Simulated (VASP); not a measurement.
# LaC (Fm-3m) in VASP: further runs

LaC is run at these levels: PBE; tasks: single point.

Everything below comes from runs of VASP 6.6.1. Logs are shortened: lines on timing, memory, paths and dates and some standing lists are left out, and cuts for length are marked.

## 1. The cell of the first run

The structure is cubic, space group Fm-3m (No. 225). The conventional cell has a = 5.609 Å, b = 5.609 Å, c = 5.609 Å, α = 90.00°, β = 90.00°, γ = 90.00°. La (site symmetry m-3m) has 6 C at 2.80 Å within 3.7 Å. Within 3.7 Å of C (site symmetry m-3m) lie 6 La at 2.80 Å.

## 2. Single point, PBE (22.05 Å³/atom)

File INCAR:

```
PREC     = Accurate       # precision mode
ENCUT    = 600            # plane-wave cutoff, eV
EDIFF    = 1E-6           # SCF threshold, eV
ISMEAR   = 0              # smearing method
SIGMA    = 0.05           # smearing width, eV
LREAL    = F              # projectors in reciprocal space
LASPH    = T              # aspherical terms in the spheres
NELM     = 200            # most SCF steps
ALGO     = Normal         # electronic algorithm
ISIF     = 2              # what is computed and relaxed
LWAVE    = F              # write WAVECAR
LCHARG   = F              # write CHGCAR
GGA      = PE             # functional
NBANDS   = 14             # bands
GGA_COMPAT= F            
LMAXMIX  = 6              # l up to which the mixer works
```

File KPOINTS:

```
regular mesh
0
Gamma
  12 12 12
```

File POSCAR:

```
LaC
1.0
    0.0000000000      2.8042753294      2.8042753294
    2.8042753294      0.0000000000      2.8042753294
    2.8042753294      2.8042753294      0.0000000000
La C
1 1
Direct
    0.5000000000      0.5000000000      0.5000000000
    0.0000000000      0.0000000000      0.0000000000
```

Potentials or basis: VASP PAW PBE potentials, release 64 (La, C).

Started as:

```sh
cat potpaw_PBE.64/La/POTCAR potpaw_PBE.64/C/POTCAR > POTCAR
mpirun -np 1 vasp_std > vasp.out
```

OUTCAR:

```text
PREC = Accurate
   ENCUT = 600
   EDIFF = 1E-6
   ISMEAR = 0
   LREAL = F
   LASPH = T
   NELM = 200
   ISIF = 2
   GGA = PE

 ion  position               nearest neighbor table
   1  0.500  0.500  0.500-   2 2.80   2 2.80   2 2.80   2 2.80   2 2.80   2 2.80
   2  0.000  0.000  0.000-   1 2.80   1 2.80   1 2.80   1 2.80   1 2.80   1 2.80

  LATTYP: Found a face centered cubic cell.
 ALAT       =     5.6085506588

  Lattice vectors:

 A1 = (   0.0000000000,   2.8042753294,   2.8042753294)
 A2 = (   2.8042753294,   0.0000000000,   2.8042753294)
 A3 = (   2.8042753294,   2.8042753294,   0.0000000000)

Analysis of symmetry for initial positions (statically):
=====================================================================
 Subroutine PRICEL returns:
 Original cell was already a primitive cell.

 Routine SETGRP: Setting up the symmetry group for a
 face centered cubic supercell.

 Subroutine GETGRP returns: Found 48 space group operations
 (whereof 48 operations were pure point group operations)
 out of a pool of 48 trial point group operations.

The static configuration has the point symmetry O_h .

Analysis of symmetry for dynamics (positions and initial velocities):
=====================================================================
 Subroutine PRICEL returns:
 Original cell was already a primitive cell.

 Routine SETGRP: Setting up the symmetry group for a
 face centered cubic supercell.

 Subroutine GETGRP returns: Found 48 space group operations
 (whereof 48 operations were pure point group operations)
 out of a pool of 48 trial point group operations.

The dynamic configuration has the point symmetry O_h .

 Subroutine INISYM returns: Found 48 space group operations
 (whereof 48 operations are pure point group operations),
 and found     1 'primitive' translations

----------------------------------------------------------------------------------------

                                     Primitive cell

  volume of cell :      44.1054

  direct lattice vectors                    reciprocal lattice vectors
     0.000000000  2.804275329  2.804275329    -0.178299183  0.178299183  0.178299183
     2.804275329  0.000000000  2.804275329     0.178299183 -0.178299183  0.178299183
     2.804275329  2.804275329  0.000000000     0.178299183  0.178299183 -0.178299183

  length of vectors
     3.965844203  3.965844203  3.965844203     0.308823244  0.308823244  0.308823244

  position of ions in fractional coordinates (direct lattice)
     0.500000000  0.500000000  0.500000000
     0.000000000  0.000000000  0.000000000

  ion indices of the primitive-cell ions
   primitive index   ion index
                 1           1
                 2           2

----------------------------------------------------------------------------------------

 KPOINTS: regular mesh

Automatic generation of k-mesh.
 Grid dimensions read from file:
 generate k-points for:   12   12   12

 Generating k-lattice:

  Cartesian coordinates                     Fractional coordinates (reciprocal lattice)
    -0.014858265  0.014858265  0.014858265     0.083333333  0.000000000  0.000000000
     0.014858265 -0.014858265  0.014858265     0.000000000  0.083333333  0.000000000
     0.014858265  0.014858265 -0.014858265     0.000000000  0.000000000  0.083333333

  Length of vectors
     0.025735270  0.025735270  0.025735270

  Shift w.r.t. Gamma in fractional coordinates (k-lattice)
     0.000000000  0.000000000  0.000000000

 Subroutine IBZKPT returns following result:
 ===========================================

 Found     72 irreducible k-points:

 Following reciprocal coordinates:
            Coordinates               Weight
  0.000000  0.000000  0.000000      1.000000
  0.083333  0.000000  0.000000      8.000000
  0.166667  0.000000  0.000000      8.000000
  0.250000  0.000000  0.000000      8.000000
  0.333333  0.000000  0.000000      8.000000
  0.416667  0.000000  0.000000      8.000000
[... 16 lines left out ...]
  0.500000  0.166667  0.000000     24.000000
 -0.416667  0.166667  0.000000     24.000000
 [... further k-points ...]
   k-points           NKPTS =     72   k-points in BZ     NKDIM =     72   number of bands    NBANDS=     14
   number of dos      NEDOS =    301   number of ions     NIONS =      2
   total plane-waves  NPLWV =  32768
   dimension x,y,z NGX =    32 NGY =   32 NGZ =   32
   dimension x,y,z NGXF=    64 NGYF=   64 NGZF=   64
   ions per type =               1   1
   NGX,Y,Z   is equivalent  to a cutoff of  13.41, 13.41, 13.41 a.u.
   NGXF,Y,Z  is equivalent  to a cutoff of  26.83, 26.83, 26.83 a.u.
 SYSTEM =  unknown system
   PREC   = accura    normal or accurate (medium, high low for compatibility)
   ISTART =      0    job   : 0-new  1-cont  2-samecut
   ICHARG =      2    charge: 1-file 2-atom 10-const
   ISPIN  =      1    spin polarized calculation?
   LNONCOLLINEAR =      F non collinear calculations
   LSORBIT =      F    spin-orbit coupling
   LASPH  =      T    aspherical Exc in radial PAW
   ENCUT  =  600.0 eV  44.10 Ry    6.64 a.u.   7.92  7.92  7.92*2*pi/ulx,y,z
   NELM   =    200;   NELMIN=  2; NELMDL= -5     # of ELM steps
   EDIFF  = 0.1E-05   stopping-criterion for ELM
   LREAL  =      F    real-space projection
   EDIFFG = 0.1E-04   stopping-criterion for IOM
   NSW    =      0    number of steps for IOM
   IBRION =     -1    ionic relax: 0-MD 1-quasi-New 2-CG
   NFREE  =      0    steps in history (QN), initial steepest desc. (CG)
   ISIF   =      2    stress and relaxation
   ISYM   =      2    0-nonsym 1-usesym 2-fastsym
   POTIM  = 0.5000    time-step for ionic-motion
   TEBEG  =    0.0;   TEEND  =   0.0 temperature during run
   PSTRESS=    0.0 pullay stress
   NELECT =      15.0000    total number of electrons
   NUPDOWN=      -1.0000    fix difference up-down
   EMIN   =  10.00;   EMAX   =-10.00  energy-range for DOS
   EFERMI =   0.00;   METHOD = LEGACY
   ISMEAR =     0;   SIGMA  =   0.05  broadening in eV -4-tet -1-fermi 0-gaus
   EFERMI_NEDOS =   21; number of points for ismear=-14 and -15
   IALGO  =     38    algorithm
   IMIX   =      4    mixing-type and parameters
     AMIX     =   0.40;   BMIX     =  1.00
     AMIX_MAG =   1.60;   BMIX_MAG =  1.00
  volume/ion in A,a.u.               =      22.05       148.82
  Fermi-wavevector in a.u.,A,eV,Ry     =   1.142724  2.159435 17.766728  1.305818
  Thomas-Fermi vector in A             =   2.279421
   LORBIT       =      0    0 simple, 1 ext, 2 COOP (PROOUT), +10 PAW based schemes
   GGA     = PE    functional components
   LHFCALC =     F    Hartree Fock is set to
   AEXX    =    0.0000 exact exchange contribution
   IVDW    =     0    specifies the selected vdW correction
   LEPSILON=     F    determine dielectric tensor
   LRPA    =     F    only Hartree local field effects (RPA)
 non-spin polarized calculation
 Gauss-broadening in eV      SIGMA  =   0.05
  energy-cutoff  :      600.00
  volume of cell :       44.11
 maximum number of plane-waves:      1488
   NGX = 15   NGY = 15   NGZ = 15

 number of electron      15.0000000 magnetization

 Free energy of the ion-electron system (eV)
  ---------------------------------------------------
  ext. energy  EPLUGINS =         0.00000000
  ---------------------------------------------------
  free energy    TOTEN  =       -13.26587566 eV

  energy without entropy =      -13.26079848  energy(sigma->0) =      -13.26333707

 E-fermi :   6.3446     XC(G=0):  -9.9905

 val. band max:        6.3420412478   @ k =   0.0833   0.0833   0.0000
 cond. band min:       6.3580452144   @ k =  -0.4167   0.3333   0.0000
 fundamental gap:      0.0160039665
 Fermi energy:         6.3446128683

 k-point     1 :       0.0000    0.0000    0.0000
  band No.  band energies     occupation
      1     -25.0847      2.00000
      2      -8.3738      2.00000
      3      -8.3738      2.00000
      4      -8.3738      2.00000
      5      -2.1576      2.00000
      6       6.9171      0.00000
      7       6.9171      0.00000
      8       6.9171      0.00000
      9       9.0071      0.00000
     10       9.0071      0.00000
     11       9.0071      0.00000
     12       9.2191      0.00000
     13      10.0188      0.00000
     14      10.0188      0.00000

 k-point     2 :       0.0833    0.0000    0.0000
  band No.  band energies     occupation
      1     -25.0774      2.00000
      2      -8.4631      2.00000
      3      -8.3798      2.00000
      4      -8.3798      2.00000
      5      -2.0406      2.00000
      6       6.6264      0.00000
      7       6.7520      0.00000
      8       6.7520      0.00000
      9       8.7904      0.00000
     10       9.0818      0.00000
     11       9.0818      0.00000
     12       9.4876      0.00000
     13      10.0202      0.00000
     14      10.0253      0.00000

 k-point     3 :       0.1667    0.0000    0.0000
  band No.  band energies     occupation
      1     -25.0575      2.00000
      2      -8.6937      2.00000
      3      -8.3963      2.00000
      4      -8.3963      2.00000
      5      -1.7313      2.00000
      6       5.9605      2.00000
      7       6.3667      0.53139
      8       6.3667      0.53138
      9       8.6722      0.00000
     10       9.2524      0.00000
     11       9.2524      0.00000
     12       9.7370      0.00000
     13      10.0002      0.00000
     14      10.0071      0.00000

 k-point     4 :       0.2500    0.0000    0.0000
  band No.  band energies     occupation
      1     -25.0300      2.00000
      2      -8.9829      2.00000
      3      -8.4186      2.00000
      4      -8.4186      2.00000
      5      -1.3257      2.00000
      6       5.2168      2.00000
      7       5.9398      2.00000
      8       5.9398      2.00000
      9       8.7489      0.00000
     10       9.4100      0.00000
     11       9.4100      0.00000
     12       9.8668      0.00000
     13       9.9570      0.00000
     14       9.9589      0.00000

 k-point     5 :       0.3333    0.0000    0.0000
  band No.  band energies     occupation
      1     -25.0022      2.00000
      2      -9.2487      2.00000
      3      -8.4406      2.00000
      4      -8.4406      2.00000
      5      -0.9277      2.00000
      6       4.5682      2.00000
      7       5.5837      2.00000
      8       5.5837      2.00000
      9       8.9755      0.00000
     10       9.5018      0.00000
     11       9.5018      0.00000
[... 276 lines left out ...]
 k-point    22 :       0.4167    0.1667    0.0000
  band No.  band energies     occupation
      1     -24.9798      2.00000
      2      -9.2540      2.00000
      3      -8.5707      2.00000
      4      -8.5368      2.00000
      5      -1.0699      2.00000
      6       4.7653      2.00000
      7       5.7129      2.00000
      8       5.9398      2.00000
      9       8.4971      0.00000
     10       9.5880      0.00000
     11       9.6084      0.00000
     12       9.8530      0.00000
     13       9.8550      0.00000
     14       9.9148      0.00000

 k-point    23 :       0.5000    0.1667    0.0000
  band No.  band energies     occupation
      1     -24.9654      2.00000
      2      -9.3644      2.00000
      3      -8.6213      2.00000
      4      -8.5277      2.00000
      5      -0.9135      2.00000
      6       4.5646      2.00000
      7       5.6322      2.00000
      8       5.6537      2.00000
      9       8.9476      0.00000
     10       9.5469      0.00000
     11       9.5847      0.00000
     12       9.8412      0.00000
     13       9.8793      0.00000
     14       9.9316      0.00000

 k-point    24 :      -0.4167    0.1667    0.0000
  band No.  band energies     occupation
      1     -24.9636      2.00000
      2      -9.3780      2.00000
      3      -8.6579      2.00000
      4      -8.5013      2.00000
      5      -0.8435      2.00000
      6       4.4372      2.00000
      7       5.4737      2.00000
      8       5.7366      2.00000
      9       9.2602      0.00000
     10       9.4469      0.00000
     11       9.5420      0.00000
     12       9.8394      0.00000
     13       9.9001      0.00000
     14       9.9351      0.00000

 [... further k-points ...]

------------------------ aborting loop because EDIFF is reached ----------------------------------------

  FORCE on cell =-STRESS in cart. coord.  units (eV):
  Direction    XX          YY          ZZ          XY          YZ          ZX
  --------------------------------------------------------------------------------------
  -------------------------------------------------------------------------------------
  Total       -1.7948443     -1.7948443     -1.7948443      0.0000000      0.0000000      0.0000000
  in kB      -65.1996725    -65.1996725    -65.1996725      0.0000000      0.0000000      0.0000000
  external PRESSURE =     -65.1996725 kB  Pullay stress =       0.0000000 kB

 VOLUME and BASIS-vectors are now :
 -----------------------------------------------------------------------------
  energy-cutoff  :      600.00
  volume of cell :       44.11
      direct lattice vectors                 reciprocal lattice vectors
     0.000000000  2.804275329  2.804275329    -0.178299183  0.178299183  0.178299183
     2.804275329  0.000000000  2.804275329     0.178299183 -0.178299183  0.178299183
     2.804275329  2.804275329  0.000000000     0.178299183  0.178299183 -0.178299183

 POSITION                                       TOTAL-FORCE (eV/Angst)
 -----------------------------------------------------------------------------------
      2.80428      2.80428      2.80428        -0.000000     -0.000000     -0.000000
      0.00000      0.00000      0.00000         0.000000      0.000000      0.000000
 -----------------------------------------------------------------------------------
    total drift:                                0.000000     -0.000000      0.000000

  FREE ENERGIE OF THE ION-ELECTRON SYSTEM (eV)
  ---------------------------------------------------
  free  energy   TOTEN  =       -13.2658756600 eV

  energy  without entropy=      -13.2607984816  energy(sigma->0) =      -13.26333707
```

It took 84 s on 1 thread of Intel Xeon 8481C, shared host; peak memory 0.23 GiB.

What came out:

- Free energy: -13.2659 eV
- Pressure: -6.5 GPa
- Band gap on the k mesh: zero (an odd number of electrons rules out a gap without spin polarisation)

Caveat: the cell stands under tension; spin-orbit coupling is left out, which moves the levels of the heavy elements; an odd number of electrons without spin polarisation forces a metal; a magnetic or distorted state may lie lower.

(Part 1 of 2 ends here.)
